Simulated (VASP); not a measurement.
# WSe2 in VASP: single point with PBEsol

Aim: the single point of WSe2 with PBEsol.

Program: VASP 6.6.1. These are calculated values, not measurements. Logs are shortened: lines on timing, memory, paths and dates and some standing lists are left out, and cuts for length are marked.

## 1. The cell of the first run

The cell holds a slab with vacuum, 3 atoms: a = 3.312 Å, b = 3.312 Å, c = 24.820 Å, α = 90.00°, β = 90.00°, γ = 120.00°.

## 2. Single point, PBEsol

Contents of INCAR:

```
PREC = Accurate ; ENCUT = 400
EDIFF = 1E-6 ; ISMEAR = 0
SIGMA = 0.04 ; LREAL = F
LASPH = T ; NELM = 120
ALGO = Normal ; ISIF = 2
LWAVE = F ; LCHARG = T
LDIPOL = T ; IDIPOL = 3
DIPOL = 0.5 0.5 0.382 ; GGA = PS
LELF = T ; LVHAR = T
LVACPOTAV = T ; NBANDS = 20
GGA_COMPAT = F ; NELMDL = -8
```

Contents of KPOINTS:

```
Automatic mesh
0
Gamma
  12 12 1
```

Contents of POSCAR:

```
WSe2
1.0
    3.3115609565      0.0000000000      0.0000000000
   -1.6557804783      2.8678959145      0.0000000000
    0.0000000000      0.0000000000     24.8200000000
Se W
2 1
Direct
    0.6666666667      0.3333333333      0.3148939400
    0.6666666667      0.3333333333      0.4485002377
    0.3333333333      0.6666666667      0.3817179448
```

Potentials or basis: VASP PAW PBE potentials, release 64 (Se, W_sv).

Started as:

```
$ cat potpaw_PBE.64/Se/POTCAR potpaw_PBE.64/W_sv/POTCAR > POTCAR
$ mpirun -np 1 vasp_std > vasp.out
```

OUTCAR:

```text
PREC = Accurate
   ENCUT = 400
   EDIFF = 1E-6
   ISMEAR = 0
   LREAL = F
   LASPH = T
   NELM = 120
   ISIF = 2
   GGA = PS
   NELMDL = -8

 ion  position               nearest neighbor table
   1  0.667  0.333  0.315-   3 2.53   3 2.53   3 2.53
   2  0.667  0.333  0.449-   3 2.53   3 2.53   3 2.53
   3  0.333  0.667  0.382-   2 2.53   2 2.53   2 2.53   1 2.53   1 2.53   1 2.53

  LATTYP: Found a hexagonal cell.
 ALAT       =     3.3115609565
 C/A-ratio  =     7.4949548947

  Lattice vectors:

 A1 = (   3.3115609565,   0.0000000000,   0.0000000000)
 A2 = (  -1.6557804783,   2.8678959145,   0.0000000000)
 A3 = (   0.0000000000,   0.0000000000,  24.8200000000)

Analysis of symmetry for initial positions (statically):
=====================================================================
 Subroutine PRICEL returns:
 Original cell was already a primitive cell.

 Routine SETGRP: Setting up the symmetry group for a
 hexagonal supercell.

 Subroutine GETGRP returns: Found  6 space group operations
 (whereof  6 operations were pure point group operations)
 out of a pool of 24 trial point group operations.

The static configuration has the point symmetry C_3v.

Analysis of symmetry for dynamics (positions and initial velocities):
=====================================================================
 Subroutine PRICEL returns:
 Original cell was already a primitive cell.

 Routine SETGRP: Setting up the symmetry group for a
 hexagonal supercell.

 Subroutine GETGRP returns: Found  6 space group operations
 (whereof  6 operations were pure point group operations)
 out of a pool of 24 trial point group operations.

The dynamic configuration has the point symmetry C_3v.

 Subroutine INISYM returns: Found  6 space group operations
 (whereof  6 operations are pure point group operations),
 and found     1 'primitive' translations

----------------------------------------------------------------------------------------

                                     Primitive cell

  volume of cell :     235.7208

  direct lattice vectors                    reciprocal lattice vectors
     3.311560957  0.000000000  0.000000000     0.301972397  0.174343845  0.000000000
    -1.655780478  2.867895915  0.000000000     0.000000000  0.348687689  0.000000000
     0.000000000  0.000000000 24.820000000     0.000000000  0.000000000  0.040290089

  length of vectors
     3.311560957  3.311560957 24.820000000     0.348687689  0.348687689  0.040290089

  position of ions in fractional coordinates (direct lattice)
     0.666666667  0.333333333  0.314893940
     0.666666667  0.333333333  0.448500238
     0.333333333  0.666666667  0.381717945

  ion indices of the primitive-cell ions
   primitive index   ion index
                 1           1
                 2           2
                 3           3

----------------------------------------------------------------------------------------

 KPOINTS: Automatic mesh

Automatic generation of k-mesh.
 Grid dimensions read from file:
 generate k-points for:   12   12    1

 Generating k-lattice:

  Cartesian coordinates                     Fractional coordinates (reciprocal lattice)
     0.025164366  0.014528654  0.000000000     0.083333333  0.000000000  0.000000000
     0.000000000  0.029057307  0.000000000     0.000000000  0.083333333  0.000000000
     0.000000000  0.000000000  0.040290089     0.000000000  0.000000000  1.000000000

  Length of vectors
     0.029057307  0.029057307  0.040290089

  Shift w.r.t. Gamma in fractional coordinates (k-lattice)
     0.000000000  0.000000000  0.000000000

 Subroutine IBZKPT returns following result:
 ===========================================

 Found     19 irreducible k-points:

 Following reciprocal coordinates:
            Coordinates               Weight
  0.000000  0.000000  0.000000      1.000000
  0.083333  0.000000  0.000000      6.000000
  0.166667 -0.000000  0.000000      6.000000
  0.250000 -0.000000  0.000000      6.000000
  0.333333  0.000000  0.000000      6.000000
  0.416667  0.000000  0.000000      6.000000
[... 11 lines left out ...]
  0.333333  0.250000  0.000000     12.000000
  0.333333  0.333333  0.000000      2.000000
   k-points           NKPTS =     19   k-points in BZ     NKDIM =     19   number of bands    NBANDS=     20
   number of dos      NEDOS =    301   number of ions     NIONS =      3
   total plane-waves  NPLWV =  93312
   dimension x,y,z NGX =    24 NGY =   24 NGZ =  162
   dimension x,y,z NGXF=    48 NGYF=   48 NGZF=  324
   ions per type =               2   1
   NGX,Y,Z   is equivalent  to a cutoff of  12.05, 12.05, 10.85 a.u.
   NGXF,Y,Z  is equivalent  to a cutoff of  24.10, 24.10, 21.70 a.u.
 SYSTEM =  unknown system
   PREC   = accura    normal or accurate (medium, high low for compatibility)
   ISTART =      0    job   : 0-new  1-cont  2-samecut
   ICHARG =      2    charge: 1-file 2-atom 10-const
   ISPIN  =      1    spin polarized calculation?
   LNONCOLLINEAR =      F non collinear calculations
   LSORBIT =      F    spin-orbit coupling
   LASPH  =      T    aspherical Exc in radial PAW
   ENCUT  =  400.0 eV  29.40 Ry    5.42 a.u.   5.40  5.40 40.48*2*pi/ulx,y,z
   NELM   =    120;   NELMIN=  2; NELMDL= -8     # of ELM steps
   EDIFF  = 0.1E-05   stopping-criterion for ELM
   LREAL  =      F    real-space projection
   EDIFFG = 0.1E-04   stopping-criterion for IOM
   NSW    =      0    number of steps for IOM
   IBRION =     -1    ionic relax: 0-MD 1-quasi-New 2-CG
   NFREE  =      0    steps in history (QN), initial steepest desc. (CG)
   ISIF   =      2    stress and relaxation
   ISYM   =      2    0-nonsym 1-usesym 2-fastsym
   POTIM  = 0.5000    time-step for ionic-motion
   TEBEG  =    0.0;   TEEND  =   0.0 temperature during run
   PSTRESS=    0.0 pullay stress
   NELECT =      26.0000    total number of electrons
   NUPDOWN=      -1.0000    fix difference up-down
   EMIN   =  10.00;   EMAX   =-10.00  energy-range for DOS
   EFERMI =   0.00;   METHOD = LEGACY
   ISMEAR =     0;   SIGMA  =   0.04  broadening in eV -4-tet -1-fermi 0-gaus
   EFERMI_NEDOS =   21; number of points for ismear=-14 and -15
   IALGO  =     38    algorithm
   IMIX   =      4    mixing-type and parameters
     AMIX     =   0.40;   BMIX     =  1.00
     AMIX_MAG =   1.60;   BMIX_MAG =  1.00
  volume/ion in A,a.u.               =      78.57       530.24
  Fermi-wavevector in a.u.,A,eV,Ry     =   0.785115  1.483652  8.386708  0.616406
  Thomas-Fermi vector in A             =   1.889385
   LORBIT       =      0    0 simple, 1 ext, 2 COOP (PROOUT), +10 PAW based schemes
   GGA     = PS    functional components
   LHFCALC =     F    Hartree Fock is set to
   AEXX    =    0.0000 exact exchange contribution
   IVDW    =     0    specifies the selected vdW correction
   LEPSILON=     F    determine dielectric tensor
   LRPA    =     F    only Hartree local field effects (RPA)
 non-spin polarized calculation
 Gauss-broadening in eV      SIGMA  =   0.04
  energy-cutoff  :      400.00
  volume of cell :      235.72
 maximum number of plane-waves:      4365
 NGX is ok and might be reduce to    24
   NGX = 11   NGY = 11   NGZ = 81

 dipolmoment           0.000000      0.000000     -0.000000 electrons x Angstroem

 number of electron      25.9999994 magnetization

 dipolmoment           0.000000      0.000000      0.000051 electrons x Angstroem

 Free energy of the ion-electron system (eV)
  ---------------------------------------------------
  ext. energy  EPLUGINS =         0.00000000
  ---------------------------------------------------
  free energy    TOTEN  =       -23.22231842 eV

  energy without entropy =      -23.22231842  energy(sigma->0) =      -23.22231842

 E-fermi :  -2.1633     XC(G=0):  -3.2262

 val. band max:       -2.3531591507   @ k =   0.3333   0.3333   0.0000
 cond. band min:      -0.8267930819   @ k =   0.3333   0.3333   0.0000
 fundamental gap:      1.5263660687
 Fermi energy:        -2.1632710515

 k-point     1 :       0.0000    0.0000    0.0000
  band No.  band energies     occupation
      1     -76.3364      2.00000
      2     -40.5714      2.00000
      3     -40.4621      2.00000
      4     -40.4621      2.00000
      5     -17.1286      2.00000
      6     -15.8122      2.00000
[... 12 lines left out ...]
     19       2.5547      0.00000
     20       2.8288      0.00000

 k-point     2 :       0.0833    0.0000    0.0000
  band No.  band energies     occupation
      1     -76.3357      2.00000
      2     -40.5686      2.00000
      3     -40.4770      2.00000
      4     -40.4656      2.00000
      5     -17.0255      2.00000
      6     -15.7622      2.00000
[... 12 lines left out ...]
     19       2.6907      0.00000
     20       3.0480      0.00000

 k-point     3 :       0.1667   -0.0000    0.0000
  band No.  band energies     occupation
      1     -76.3340      2.00000
      2     -40.5608      2.00000
      3     -40.5176      2.00000
      4     -40.4751      2.00000
      5     -16.7302      2.00000
      6     -15.6195      2.00000
[... 12 lines left out ...]
     19       3.0746      0.00000
     20       3.4989      0.00000

 k-point     4 :       0.2500   -0.0000    0.0000
  band No.  band energies     occupation
      1     -76.3316      2.00000
      2     -40.5725      2.00000
      3     -40.5501      2.00000
      4     -40.4881      2.00000
      5     -16.2868      2.00000
      6     -15.4076      2.00000
[... 12 lines left out ...]
     19       3.6711      0.00000
     20       4.0963      0.00000

 k-point     5 :       0.3333    0.0000    0.0000
  band No.  band energies     occupation
      1     -76.3293      2.00000
      2     -40.6268      2.00000
      3     -40.5394      2.00000
      4     -40.5010      2.00000
      5     -15.7788      2.00000
      6     -15.1712      2.00000
[... 12 lines left out ...]
     19       4.2752      0.00000
     20       4.3606      0.00000

 k-point     6 :       0.4167    0.0000    0.0000
  band No.  band energies     occupation
      1     -76.3275      2.00000
      2     -40.6662      2.00000
      3     -40.5316      2.00000
      4     -40.5105      2.00000
      5     -15.3454      2.00000
      6     -14.9780      2.00000
[... 12 lines left out ...]
     19       4.5705      0.00000
     20       4.6728      0.00000

 k-point     7 :       0.5000   -0.0000    0.0000
  band No.  band energies     occupation
      1     -76.3269      2.00000
      2     -40.6806      2.00000
      3     -40.5287      2.00000
      4     -40.5139      2.00000
      5     -15.1680      2.00000
      6     -14.9021      2.00000
[... 12 lines left out ...]
     19       4.7353      0.00000
     20       4.8168      0.00000
[... 162 lines left out ...]
 k-point    15 :       0.3333    0.1667    0.0000
  band No.  band energies     occupation
      1     -76.3269      2.00000
      2     -40.6533      2.00000
      3     -40.5419      2.00000
      4     -40.5287      2.00000
      5     -15.1959      2.00000
      6     -14.8961      2.00000
[... 12 lines left out ...]
     19       5.2397      0.00000
     20       5.5008      0.00000

 k-point    16 :       0.4167    0.1667    0.0000
  band No.  band energies     occupation
      1     -76.3264      2.00000
      2     -40.6628      2.00000
      3     -40.5479      2.00000
      4     -40.5262      2.00000
      5     -15.0403      2.00000
      6     -14.8264      2.00000
[... 12 lines left out ...]
     19       5.6519      0.00000
     20       5.9982      0.00000

 k-point    17 :       0.2500    0.2500    0.0000
  band No.  band energies     occupation
      1     -76.3269      2.00000
      2     -40.6404      2.00000
      3     -40.5550      2.00000
      4     -40.5287      2.00000
      5     -15.2050      2.00000
      6     -14.8941      2.00000
[... 12 lines left out ...]
     19       5.0748      0.00000
     20       5.4993      0.00000

 k-point    18 :       0.3333    0.2500    0.0000
  band No.  band energies     occupation
      1     -76.3261      2.00000
      2     -40.6432      2.00000
      3     -40.5769      2.00000
      4     -40.5248      2.00000
      5     -14.9663      2.00000
      6     -14.7809      2.00000
[... 12 lines left out ...]
     19       4.7372      0.00000
     20       6.1059      0.00000

 k-point    19 :       0.3333    0.3333    0.0000
  band No.  band energies     occupation
      1     -76.3257      2.00000
      2     -40.6266      2.00000
      3     -40.6026      2.00000
      4     -40.5234      2.00000
      5     -14.8802      2.00000
      6     -14.7363      2.00000
[... 12 lines left out ...]
     19       4.0613      0.00000
     20       6.3615      0.00000

------------------------ aborting loop because EDIFF is reached ----------------------------------------

  FORCE on cell =-STRESS in cart. coord.  units (eV):
  Direction    XX          YY          ZZ          XY          YZ          ZX
  --------------------------------------------------------------------------------------
  -------------------------------------------------------------------------------------
  Total       -0.9840709     -0.9840709      0.1159198      0.0000000      0.0000000     -0.0000000
  in kB       -6.6886588     -6.6886588      0.7878987      0.0000000      0.0000000     -0.0000000
  external PRESSURE =      -4.1964730 kB  Pullay stress =       0.0000000 kB

 VOLUME and BASIS-vectors are now :
 -----------------------------------------------------------------------------
  energy-cutoff  :      400.00
  volume of cell :      235.72
      direct lattice vectors                 reciprocal lattice vectors
     3.311560957  0.000000000  0.000000000     0.301972397  0.174343845  0.000000000
    -1.655780478  2.867895915  0.000000000     0.000000000  0.348687689  0.000000000
     0.000000000  0.000000000 24.820000000     0.000000000  0.000000000  0.040290089

 POSITION                                       TOTAL-FORCE (eV/Angst)
 -----------------------------------------------------------------------------------
      1.65578      0.95597      7.81567         0.000000      0.000000     -0.035968
      1.65578      0.95597     11.13178         0.000000     -0.000000      0.050832
     -0.00000      1.91193      9.47424        -0.000000     -0.000000     -0.014864
 -----------------------------------------------------------------------------------
    total drift:                                0.000000     -0.000000      0.000614

  FREE ENERGIE OF THE ION-ELECTRON SYSTEM (eV)
  ---------------------------------------------------
  free  energy   TOTEN  =       -23.2223184183 eV

  energy  without entropy=      -23.2223184183  energy(sigma->0) =      -23.22231842

 vacuum level on the upper side and lower side of the slab         2.842         2.841
```

Run time: 1.9 min. Hardware: 1 thread of Intel Xeon (Emerald Rapids), shared host; peak memory 0.3 GiB.

What came out:

* Free energy: -23.2223 eV
* Largest force: 0.051 eV/Å
* Band gap on the k mesh: 1.53 eV

Forces on the atoms (eV/Å):
```
Se   0.000  0.000 -0.036
Se   0.000  0.000  0.051
W    0.000  0.000 -0.015
```

Caveat: the PAW data sets were made with another functional, which shifts forces and pressure a little; spin-orbit coupling is left out, which moves the levels of the heavy elements.
